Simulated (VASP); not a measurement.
# Li16Nb16CuO48 (a cell with a defect) in VASP: a series of runs

Runs on Li16Nb16CuO48 (a cell with a defect). Level: PBE. Tasks: single point.

Everything below comes from runs of VASP 6.6.1. Logs are shortened: lines on timing, memory, paths and dates and some standing lists are left out, and cuts for length are marked.

## (1) The cell of the first run

The cell holds a defect, 81 atoms: a = 11.101 Å, b = 11.101 Å, c = 11.101 Å, α = 55.75°, β = 55.75°, γ = 55.75°.

## (2) Single point, PBE, collinear spin

INCAR reads:

```
PREC     = Accurate       # precision mode
ENCUT    = 520            # plane-wave cutoff, eV
EDIFF    = 1E-7           # SCF threshold, eV
ISMEAR   = -1             # smearing method
SIGMA    = 0.01           # smearing width, eV
LREAL    = Auto         
LASPH    = T              # aspherical terms in the spheres
NELM     = 150            # most SCF steps
ALGO     = Normal         # electronic algorithm
ISIF     = 2              # what is computed and relaxed
LWAVE    = F              # write WAVECAR
LCHARG   = T              # write CHGCAR
ISPIN    = 2              # spin polarisation
MAGMOM   = 0 0 0 0 0 0 0 0 0 0 0 0 0 0 0 0 0.05 0 0.06 0 0 0.05 0 0.07 0 0.08 0 0.05 0.08 0 0.06 0.01 0 0 0 0 0 0 0 0 0 0 0 0 0 0 0 0 0 0 0 0 -0.01 0 0 -0.01 -0.01 0 -0.01 0 0 0 0 0 0 0 -0.01 0 0 0 0 0 0 0 0 0 0 0 0 0 0 # initial moments
LORBIT   = 11             # projections on sites
NUPDOWN  = 1.0            # fixed moment
LMAXMIX  = 4              # l up to which the mixer works
GGA      = PE             # functional
LELF     = T              # ELF
LVHAR    = T            
NBANDS   = 328            # bands
NCORE    = 4
```

KPOINTS reads:

```
regular mesh
0
Gamma
  1 1 1
```

POSCAR reads:

```
Li16Nb16CuO48
1.0
    5.1899002700      2.9963903200      9.3444465000
   -5.1899002700      2.9963903200      9.3444465000
    0.0000000000     -5.9927806400      9.3444465000
Li Nb O Cu
16 16 48 1
Direct
    0.2789494357      0.4368624894      0.3217668123
    0.1190542750      0.1045062113      0.1044971466
    0.3655916197      0.3537879247      0.8577440444
    0.1070323887      0.1170913489      0.6110002047
    0.3606461415      0.8574674417      0.3638659381
    0.1059625351      0.6112560597      0.1081355874
    0.3540786938      0.8562162811      0.8709511428
    0.1112511314      0.6144920155      0.6032216024
    0.8644921516      0.3616312363      0.3642700078
    0.6079030310      0.1034549946      0.1133557763
    0.8591822820      0.3535324885      0.8649737260
    0.6099794934      0.1132504878      0.6085985011
    0.8670844078      0.8615424901      0.3531275431
    0.6094281839      0.6042941739      0.1199730087
    0.8626983791      0.8559622188      0.8624278593
    0.6040854580      0.6027445844      0.6135630649
    0.4981310723      0.4998262879      0.5038587185
    0.2506864210      0.2479281791      0.2481752713
    0.5032008550      0.5004117841      1.0016270505
    0.2466025313      0.2524321231      0.7488496371
    0.5007790704      0.9815204855      0.5143896007
    0.2513349005      0.7541879158      0.2532149806
    0.5019444386      0.9987971459      0.9978599111
    0.2548859032      0.7425243679      0.7572597353
    0.9849809895      0.5074221019      0.5074452678
    0.7802810145      0.2417176791      0.2503166865
    1.0057815509      0.4996209576      0.9953880948
    0.7508133627      0.2443105663      0.7572112147
    0.9999065127      0.9974871984      0.5140715748
    0.7519227475      0.7477247863      0.2479577417
    0.9974867359      1.0005440201      1.0045934230
    0.7504165047      0.7506885716      0.7512038218
    0.1351334306      0.3342931343      0.4401084193
    0.3194117679      0.4483084644      0.1329141713
    0.4460939554      0.1310343367      0.3255025914
    0.1980764482      0.0713491575      0.3913664487
    0.3919567854      0.1941739867      0.0697909029
    0.0721588017      0.3901194395      0.1942552410
    0.1423289087      0.3193983999      0.9434775904
    0.3193203905      0.4452811924      0.6402361461
    0.4470766226      0.1397383469      0.8208357672
    0.1991764379      0.0709645330      0.8853085252
    0.3923066926      0.1936903520      0.5724589432
    0.0669102345      0.3911153083      0.6957455233
    0.1385899392      0.8290155377      0.4394754026
    0.3216277937      0.9481165181      0.1380727269
    0.4441470985      0.6423932972      0.3207868333
    0.1795624887      0.5863639473      0.3972495744
    0.3868929565      0.6935818941      0.0738412450
    0.0755503800      0.8941281520      0.1864462315
    0.1361820893      0.8242093758      0.9408016125
    0.3150525250      0.9472242103      0.6409937259
    0.4463577716      0.6440334390      0.8185341602
    0.1985912507      0.5653503214      0.8919897878
    0.3921288537      0.6931063135      0.5715924469
    0.0752249041      0.8844323612      0.6921934890
    0.6397555149      0.3250685431      0.4397460254
    0.8268429976      0.4483736826      0.1388375391
    0.9547391322      0.1440137268      0.3166360567
    0.7056427248      0.0696563227      0.3879909345
    0.8979319314      0.1952804718      0.0651440602
    0.5956788492      0.4068860114      0.1668742281
    0.6364710599      0.3214368752      0.9436097204
    0.8121821989      0.4494189661      0.6418008183
    0.9440536152      0.1434731061      0.8198141790
    0.6975892306      0.0651828588      0.8922318747
    0.8935036417      0.1956630645      0.5713962818
    0.5755566333      0.3851304308      0.6911959019
    0.6392840934      0.8123660320      0.4511483978
    0.8187103688      0.9462837259      0.1433585295
    0.9432889596      0.6444190547      0.3204625766
    0.6981503292      0.5702374666      0.3869327200
    0.8938816554      0.6960495302      0.0680048943
    0.5721904794      0.8897229780      0.1955324920
    0.6406509991      0.8174206772      0.9465735854
    0.8179006380      0.9498081824      0.6397952517
    0.9465016645      0.6416963855      0.8183912541
    0.6995793242      0.5734788279      0.8767294249
    0.8864451077      0.7019167063      0.5684659874
    0.5677880862      0.8919459529      0.6966155104
    0.5061699464      0.2600613636      0.3399457118
```

Potentials or basis: VASP PAW PBE potentials, release 64 (Li_sv, Nb_sv, O, Cu).

Run with:

```sh
$ cat potpaw_PBE.64/Li_sv/POTCAR potpaw_PBE.64/Nb_sv/POTCAR potpaw_PBE.64/O/POTCAR potpaw_PBE.64/Cu/POTCAR > POTCAR
$ mpirun -np 4 vasp_gam > vasp.out
```

OUTCAR:

```text
PREC = Accurate
   ENCUT = 520
   EDIFF = 1E-7
   ISMEAR = -1
   LREAL = Auto
   LASPH = T
   NELM = 150
   ISIF = 2
   ISPIN = 2
   LORBIT = 11
   NUPDOWN = 1.0
   GGA = PE

 ion  position               nearest neighbor table
   1  0.279  0.437  0.322-  48 1.77  34 1.82  33 1.89  81 2.19  25 2.62
   2  0.119  0.105  0.104-  46 2.01  39 2.08  59 2.12  50 2.21  42 2.25  61 2.27
   3  0.366  0.354  0.858-  37 2.06  68 2.08  54 2.10  41 2.21  40 2.27  39 2.28
   4  0.107  0.117  0.611-  65 2.04  52 2.06  33 2.13  67 2.23
   5  0.361  0.857  0.364-  55 2.05  36 2.09  74 2.09  47 2.25  45 2.26
   6  0.106  0.611  0.108-  34 2.08  71 2.10  51 2.10  73 2.20  38 2.25  54 2.25
   7  0.354  0.856  0.871-  49 2.02  42 2.04  80 2.13  53 2.26  51 2.26
   8  0.111  0.614  0.603-  40 2.09  45 2.09  77 2.10  48 2.12
   9  0.864  0.362  0.364-  72 2.04  67 2.04  38 2.06
  10  0.608  0.103  0.113-  70 2.06  35 2.07  63 2.14  74 2.20  37 2.24  66 2.27
  11  0.859  0.354  0.865-  61 2.01  44 2.08  78 2.08  65 2.21  63 2.28
  12  0.610  0.113  0.609-  76 2.05  41 2.07  57 2.09  43 2.25  60 2.28
  13  0.867  0.862  0.353-  60 2.06  50 2.07  79 2.07  70 2.23  71 2.24
  14  0.609  0.604  0.120-  47 2.02  62 2.02  58 2.08  75 2.11
  15  0.863  0.856  0.862-  73 2.03  66 2.06  56 2.09  77 2.25
  16  0.604  0.603  0.614-  64 2.03  53 2.06  69 2.08  55 2.19  68 2.21  72 2.28
  17  0.498  0.500  0.504-  40 1.88  57 1.90  47 1.92  68 2.12  55 2.13  72 2.19
[... 50 lines left out ...]
  68  0.576  0.385  0.691-  28 1.91   3 2.08  17 2.12  16 2.21
  69  0.639  0.812  0.451-  21 1.84  16 2.08  30 2.19
  70  0.819  0.946  0.143-  31 1.88  10 2.06  30 2.18  13 2.23
  71  0.943  0.644  0.320-  25 1.89   6 2.10  30 2.15  13 2.24
  72  0.698  0.570  0.387-  30 1.87   9 2.04  17 2.19  16 2.28
  73  0.894  0.696  0.068-  30 1.88  15 2.03  27 2.18   6 2.20
  74  0.572  0.890  0.196-  30 1.88   5 2.09  23 2.18  10 2.20
  75  0.641  0.817  0.947-  23 1.89  14 2.11  32 2.13
  76  0.818  0.950  0.640-  29 1.87  12 2.05  32 2.17
  77  0.947  0.642  0.818-  27 1.89   8 2.10  32 2.15  15 2.25
  78  0.700  0.573  0.877-  32 1.85  11 2.08  19 2.16
  79  0.886  0.702  0.568-  32 1.89  13 2.07  25 2.11
  80  0.568  0.892  0.697-  32 1.92  21 2.06   7 2.13
  81  0.506  0.260  0.340-  62 1.87  35 1.99  43 2.01  60 2.11   1 2.19  26 2.53  21 2.58

  LATTYP: Found a trigonal (rhomboedric) cell.
 ALAT       =    11.1009954578
 COS(alpha) =     0.5628563531

  Lattice vectors:

 A1 = (   5.1899002700,   2.9963903200,   9.3444465000)
 A2 = (  -5.1899002700,   2.9963903200,   9.3444465000)
 A3 = (   0.0000000000,  -5.9927806400,   9.3444465000)

Analysis of symmetry for initial positions (statically):
=====================================================================
 Subroutine PRICEL returns:
 Original cell was already a primitive cell.

 Routine SETGRP: Setting up the symmetry group for a
 trigonal (rhombohedral) supercell.

 Subroutine GETGRP returns: Found  1 space group operations
 (whereof  1 operations were pure point group operations)
 out of a pool of 12 trial point group operations.

The static configuration has the point symmetry C_1 .

Analysis of symmetry for dynamics (positions and initial velocities):
=====================================================================
 Subroutine PRICEL returns:
 Original cell was already a primitive cell.

 Routine SETGRP: Setting up the symmetry group for a
 trigonal (rhombohedral) supercell.

 Subroutine GETGRP returns: Found  1 space group operations
 (whereof  1 operations were pure point group operations)
[... 270 lines left out ...]
     AMIX_MAG =   1.60;   BMIX_MAG =  1.00
  volume/ion in A,a.u.               =      10.76        72.64
  Fermi-wavevector in a.u.,A,eV,Ry     =   1.408267  2.661239 26.983301  1.983217
  Thomas-Fermi vector in A             =   2.530442
   LORBIT       =     11    0 simple, 1 ext, 2 COOP (PROOUT), +10 PAW based schemes
   GGA     = PE    functional components
   LHFCALC =     F    Hartree Fock is set to
   AEXX    =    0.0000 exact exchange contribution
   IVDW    =     0    specifies the selected vdW correction
   LEPSILON=     F    determine dielectric tensor
   LRPA    =     F    only Hartree local field effects (RPA)
 spin polarized calculation
  energy-cutoff  :      520.00
  volume of cell :      871.89
 maximum number of plane-waves:     11751
 NGX is ok and might be reduce to    80
   NGX = 41   NGY = 41   NGZ = 41

 number of electron     555.0000012 magnetization       1.0000097

 Free energy of the ion-electron system (eV)
  ---------------------------------------------------
  ext. energy  EPLUGINS =         0.00000000
  ---------------------------------------------------
  free energy    TOTEN  =      -639.68922174 eV

  energy without entropy =     -639.68922174  energy(sigma->0) =     -639.68922174

 E-fermi :   5.2967     XC(G=0): -10.7574

 val. band max:        6.6370633390   @ k =   0.0000   0.0000   0.0000
 cond. band min:       6.8701508483   @ k =   0.0000   0.0000   0.0000
 fundamental gap:      0.2330875093
 Fermi energy:         6.8206981082

 spin component 1

 k-point     1 :       0.0000    0.0000    0.0000
  band No.  band energies     occupation
      1     -50.8217      1.00000
      2     -50.8043      1.00000
      3     -50.8011      1.00000
      4     -50.7707      1.00000
      5     -50.7597      1.00000
      6     -50.7189      1.00000
[... 281 lines left out ...]
    288       7.4513      0.00000
    289       7.4697      0.00000
 Fermi energy:         5.2967358507

 spin component 2

 k-point     1 :       0.0000    0.0000    0.0000
  band No.  band energies     occupation
      1     -50.8149      1.00000
      2     -50.8034      1.00000
      3     -50.7985      1.00000
      4     -50.7697      1.00000
      5     -50.7576      1.00000
      6     -50.7173      1.00000
[... 281 lines left out ...]
    288       7.5059      0.00000
    289       7.5380      0.00000
 [bands above 289 left out]

------------------------ aborting loop because EDIFF is reached ----------------------------------------

  FORCE on cell =-STRESS in cart. coord.  units (eV):
  Direction    XX          YY          ZZ          XY          YZ          ZX
  --------------------------------------------------------------------------------------
  -------------------------------------------------------------------------------------
  Total        8.1890772     13.3919591      9.8299970      2.2135127      6.6806544     -0.8007517
  in kB       15.0481572     24.6089151     18.0634932      4.0675263     12.2762961     -1.4714525
  external PRESSURE =      19.2401885 kB  Pullay stress =       0.0000000 kB

 VOLUME and BASIS-vectors are now :
 -----------------------------------------------------------------------------
  energy-cutoff  :      520.00
  volume of cell :      871.89
      direct lattice vectors                 reciprocal lattice vectors
     5.189900270  2.996390320  9.344446500     0.096340965  0.055622482  0.035671811
    -5.189900270  2.996390320  9.344446500    -0.096340965  0.055622482  0.035671811
     0.000000000 -5.992780640  9.344446500     0.000000000 -0.111244964  0.035671811

 POSITION                                       TOTAL-FORCE (eV/Angst)
 -----------------------------------------------------------------------------------
     -0.81955      0.21657      9.69560         0.034432      0.010783     -0.001906
      0.07550      0.04365      3.06552        -0.006650     -0.000366     -0.008381
      0.06126     -2.98473     14.73735        -0.002147      0.000500     -0.003029
     -0.05221     -2.99003      7.80377        -0.001598      0.000570     -0.002124
     -2.57845      1.46937     14.78272         0.000783      0.000369     -0.000479
     -2.62242      1.50103      7.71248        -0.003043      0.001971     -0.002986
[... 73 lines left out ...]
     -1.68235      0.19927     20.14989         0.007502      0.009640     -0.012582
      1.27728      0.25871     10.33661        -0.034686     -0.032156      0.052192
 -----------------------------------------------------------------------------------
    total drift:                                0.000901      0.014979     -0.002219

  FREE ENERGIE OF THE ION-ELECTRON SYSTEM (eV)
  ---------------------------------------------------
  free  energy   TOTEN  =      -639.6892217410 eV

  energy  without entropy=     -639.6892217369  energy(sigma->0) =     -639.68922174

 total charge

# of ion       s       p       d       tot
------------------------------------------
    1        2.045   0.103   0.000   2.148
    2        2.014   0.047   0.000   2.061
    3        2.013   0.045   0.000   2.058
    4        2.012   0.043   0.000   2.055
    5        2.012   0.044   0.000   2.056
    6        2.013   0.045   0.000   2.058
[... 73 lines left out ...]
   80        1.569   3.503   0.000   5.072
   81        0.389   0.434   9.307  10.130
--------------------------------------------------
tot        143.310 267.271  42.975 453.556

 magnetization (x)

# of ion       s       p       d       tot
------------------------------------------
    1       -0.000   0.000   0.000   0.000
    2       -0.000   0.000   0.000  -0.000
    3       -0.000  -0.000   0.000  -0.000
    4       -0.000   0.000   0.000   0.000
    5       -0.000   0.000   0.000   0.000
    6        0.000   0.000   0.000   0.000
[... 73 lines left out ...]
   80        0.000   0.001   0.000   0.001
   81       -0.000   0.000   0.004   0.004
--------------------------------------------------
tot          0.003  -0.074   0.872   0.802
```

Run time: 11 min. Hardware: 4 MPI ranks of Intel Xeon Platinum 8259CL at 2.50GHz (Skylake/Cascade Lake), shared host; peak memory 0.55 GiB.

Results:

- Free energy: -639.6892 eV
- Largest force: 0.077 eV/Å
- Net moment: 1.00 μB per cell
- Site moments: Li +0.00, -0.00 (each value once); Nb +0.09, +0.01, +0.10, +0.00, +0.13, +0.08, +0.14 (each value once); O -0.00, +0.00, -0.01 (each value once); Cu +0.00 μB
- Valence electrons inside the program's atomic spheres: Li 2.15, 2.06 (each value once); Nb 10.43, 10.47, 10.41, 10.45, 10.51, 10.42, 10.46, 10.44 (each value once); O 5.06, 5.09, 5.05, 5.07, 5.08, 5.10, 5.03 (each value once); Cu 10.13

Forces on the atoms (eV/Å):
```
Li   0.034  0.011 -0.002
Li  -0.007  0.000 -0.008
Li  -0.002  0.001 -0.003
Li  -0.002  0.001 -0.002
Li   0.001  0.000  0.000
Li  -0.003  0.002 -0.003
Li   0.001  0.001 -0.004
Li  -0.002 -0.001 -0.007
Li  -0.002  0.002 -0.004
Li   0.002 -0.002 -0.003
Li  -0.003  0.001 -0.004
Li   0.005 -0.001 -0.008
Li  -0.002 -0.002 -0.001
Li   0.002  0.004 -0.004
Li  -0.003  0.001  0.000
Li   0.000  0.001  0.000
Nb  -0.022  0.007  0.041
Nb   0.002  0.013  0.042
Nb   0.007  0.022  0.030
Nb   0.011 -0.003  0.014
Nb   0.002  0.007  0.040
Nb  -0.007  0.005  0.009
Nb   0.013  0.005  0.045
Nb  -0.020 -0.007  0.027
Nb  -0.006 -0.006  0.043
Nb  -0.008  0.002 -0.004
Nb  -0.008 -0.002  0.036
Nb   0.002  0.005  0.026
Nb   0.009  0.008  0.027
Nb  -0.012  0.001  0.034
Nb  -0.008 -0.003  0.022
Nb  -0.009  0.002  0.024
O   -0.003 -0.008 -0.020
O    0.013  0.012 -0.023
O    0.005 -0.023 -0.068
O   -0.010 -0.014 -0.015
O    0.013 -0.005 -0.015
O    0.005  0.009 -0.007
O   -0.005  0.004  0.003
O    0.008 -0.004 -0.005
O   -0.008 -0.002 -0.005
O   -0.007 -0.008 -0.017
O    0.002 -0.032 -0.009
O   -0.004  0.011 -0.019
O    0.000  0.012 -0.008
O    0.015 -0.005 -0.003
O   -0.006 -0.012 -0.004
O   -0.030 -0.006  0.015
O    0.007 -0.017 -0.004
O    0.010  0.009 -0.006
O   -0.006  0.013 -0.005
O    0.007 -0.021 -0.022
O   -0.004 -0.013 -0.004
O   -0.010 -0.002 -0.012
O    0.010 -0.010 -0.005
O    0.016  0.010 -0.005
O    0.008  0.012 -0.014
O    0.013 -0.001 -0.011
O    0.001 -0.011  0.003
O    0.018  0.011  0.006
O    0.011 -0.010 -0.011
O   -0.010  0.076  0.003
O   -0.010  0.004 -0.003
O    0.011 -0.011 -0.020
O   -0.002 -0.013  0.000
O   -0.016 -0.003 -0.011
O    0.002 -0.010 -0.005
O    0.003  0.011 -0.008
O    0.012  0.015 -0.023
O    0.015  0.006  0.001
O   -0.010 -0.004 -0.009
O   -0.006 -0.005 -0.008
O    0.010 -0.009 -0.008
O    0.007  0.008 -0.009
O   -0.004  0.013 -0.009
O    0.010 -0.008 -0.006
O   -0.011 -0.005 -0.005
O   -0.012 -0.008 -0.020
O    0.006 -0.009 -0.011
O    0.008  0.010 -0.013
Cu  -0.035 -0.032  0.052
```

Caveat: the k points lie up to 0.73 Å⁻¹ apart; the cutoff is under 1.25 times the usual one of these potentials, so pressure, stress and relaxed cells hold a basis-set (Pulay) error; the total moment is fixed, so each spin has its own Fermi level and the state may be an excited one.

(Continued in part 2 of 3.)
